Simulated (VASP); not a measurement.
A run of VASP 6.6.1 is set up as follows.

INCAR

```
SYSTEM = Na3Ti
PREC     = Accurate       ! precision mode
ENCUT    = 520            ! plane-wave cutoff, eV
EDIFF    = 1E-6           ! SCF threshold, eV
ISMEAR   = 0              ! smearing method
SIGMA    = 0.1            ! smearing width, eV
LREAL    = .False.        ! projectors in reciprocal space
LASPH    = .True.         ! aspherical terms in the spheres
NELM     = 100            ! most SCF steps
ALGO     = Normal         ! electronic algorithm
ISIF     = 2              ! what is computed and relaxed
LWAVE    = .False.        ! write WAVECAR
LCHARG   = .False.        ! write CHGCAR
GGA      = PE             ! functional
NBANDS   = 24             ! bands
```

Contents of KPOINTS:

```
Automatic mesh
0
Gamma
  4 4 4
  0 0 0
```

The input POSCAR:

```
Na3Ti
1.0
    4.8417030743      0.0000000000      0.0000000000
    0.0000000000      4.8417030743      0.0000000000
    0.0000000000      0.0000000000      4.8417030743
Na Ti
3 1
Direct
    0.0000000000      0.5000000000      0.5000000000
    0.5000000000      0.0000000000      0.5000000000
    0.5000000000      0.5000000000      0.0000000000
    0.0000000000      0.0000000000      0.0000000000
```

Potentials or basis: VASP PAW PBE potentials, release 64 (Na_pv, Ti_sv).

Run with:

```console
$ cat potpaw_PBE.64/Na_pv/POTCAR potpaw_PBE.64/Ti_sv/POTCAR > POTCAR
$ mpirun -np 1 vasp_std > vasp.out
```

Estimate the band gap on the k mesh.

zero (an odd number of electrons rules out a gap without spin polarisation).

Estimate the pressure.

0.0 GPa.

The PBE single point behind this (4 atoms in its input) took 28 s (wall time) on one MPI rank of Intel Xeon 8259CL. The host was shared with other jobs, which can slow a run.
